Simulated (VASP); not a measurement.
A run of VASP 6.6.1 is set up as follows.

The input INCAR:

```
SYSTEM = Ga15H2N16
PREC = Accurate
ENCUT = 520
EDIFF = 1E-6
ISMEAR = 0
SIGMA = 0.01
LREAL = Auto
LASPH = .True.
NELM = 150
ALGO = Normal
ISIF = 2
LWAVE = .False.
LCHARG = .False.
ISPIN = 2
MAGMOM = 0 0 0 0 0 0 0 0 0 0 0 0 0 0 0 0.01 0.02 0.08 0 0 0.04 0.01 0.01 0.02 0.02 0.06 0.6 0.58 0.05 0.06 0.01 0 0
LORBIT = 11
NUPDOWN = 2.0
GGA = PE
NBANDS = 164
NELECT = 276.0
```

Contents of KPOINTS:

```
Automatic mesh
0
Gamma
  1 1 1
  0.25 0.25 0.25
```

The input POSCAR:

```
Ga15H2N16
1.0
    6.4372426918      0.0000000000      0.0000000000
   -3.2186213459      5.5748157015      0.0000000000
    0.0000000000      0.0000000000     10.4870679887
Ga N H
15 16 2
Direct
    0.3320274009      0.1626210340      0.2458789715
    0.1679211454      0.3404110630      0.5016756116
    0.3255482549      0.1613100508      0.7506708992
    0.1640572545      0.3335004503      1.0000712947
    0.3331068537      0.6626029404      0.2493540634
    0.1731658001      0.8380268708      0.5018282414
    0.3323591702      0.6639140403      0.7517076544
    0.1646779221      0.8312560350      0.9993446038
    0.8331720778      0.1618742114      0.2461451422
    0.8355471068      0.1606851511      0.7514797973
    0.6640768456      0.3315458851      0.9986678815
    0.8319465243      0.6580984306      0.2459874171
    0.6597720883      0.8304555543      0.5025685642
    0.8361306271      0.6700090498      0.7498485849
    0.6631606494      0.8303891271      0.9997462070
    0.3233274595      0.1683331009      0.4349508022
    0.1663280193      0.3303699494      0.1883068387
    0.3298310046      0.1650594995      0.9397516715
    0.1655723140      0.3322093920      0.6887860906
    0.3325264965      0.6688648771      0.4385285403
    0.1664215319      0.8290360526      0.1885156784
    0.3311320229      0.6652485735      0.9392275464
    0.1668179265      0.8315246275      0.6891549904
    0.8407083980      0.1625216717      0.4360366000
    0.6651236180      0.3271803717      0.1881728362
    0.8310101333      0.1638098101      0.9398787946
    0.6648129251      0.3301636602      0.7098415527
    0.8520882603      0.7041030473      0.4312162249
    0.6657947362      0.8283534828      0.1889303923
    0.8318419951      0.6656946113      0.9390975547
    0.6644382996      0.8303307112      0.6891379490
    0.4985772207      0.2725525221      0.4647439443
    0.7596470719      0.2543978321      0.4695725206
```

Potentials or basis: VASP PAW PBE potentials, release 64 (Ga_d, N, H).

Launch:

```bash
$ cat potpaw_PBE.64/Ga_d/POTCAR potpaw_PBE.64/N/POTCAR potpaw_PBE.64/H/POTCAR > POTCAR
$ mpirun -np 1 vasp_std > vasp.out
```

Estimate the largest force.

0.158 eV/Å.

Forces on the atoms (eV/Å):
```
Ga  -0.048  0.041 -0.078
Ga  -0.047 -0.014  0.037
Ga  -0.024  0.073  0.053
Ga   0.103 -0.025 -0.010
Ga  -0.048  0.038 -0.027
Ga   0.067 -0.120  0.077
Ga  -0.038  0.031  0.010
Ga   0.037 -0.005  0.005
Ga  -0.040  0.044  0.029
Ga  -0.058  0.031 -0.073
Ga   0.018 -0.018 -0.029
Ga  -0.083  0.049 -0.022
Ga   0.025  0.054 -0.002
Ga  -0.085 -0.006 -0.011
Ga   0.049 -0.044 -0.014
N    0.048  0.026  0.041
N   -0.036  0.005  0.010
N   -0.005 -0.016  0.005
N    0.010 -0.003  0.020
N    0.029  0.039 -0.005
N    0.005  0.006  0.009
N    0.008 -0.008 -0.011
N    0.021 -0.017 -0.089
N    0.055 -0.076 -0.055
N   -0.012 -0.001  0.035
N    0.010  0.006  0.027
N    0.059  0.000 -0.020
N    0.033 -0.033  0.013
N   -0.001 -0.014 -0.008
N   -0.012 -0.015  0.015
N    0.022  0.000  0.014
H    0.014 -0.101  0.050
H   -0.078  0.077  0.002
```

Caveat: the k points lie up to 0.56 Å⁻¹ apart; the cell carries a net charge on a neutralising background, which shifts energy and pressure; the total moment is fixed, so each spin has its own Fermi level and the state may be an excited one.

A run of the PBE single point behind this (33 atoms in its input) needed 41 min of wall time on one MPI rank of Intel Xeon Platinum 8259CL (Skylake/Cascade Lake). The host was shared, so the time is rough.
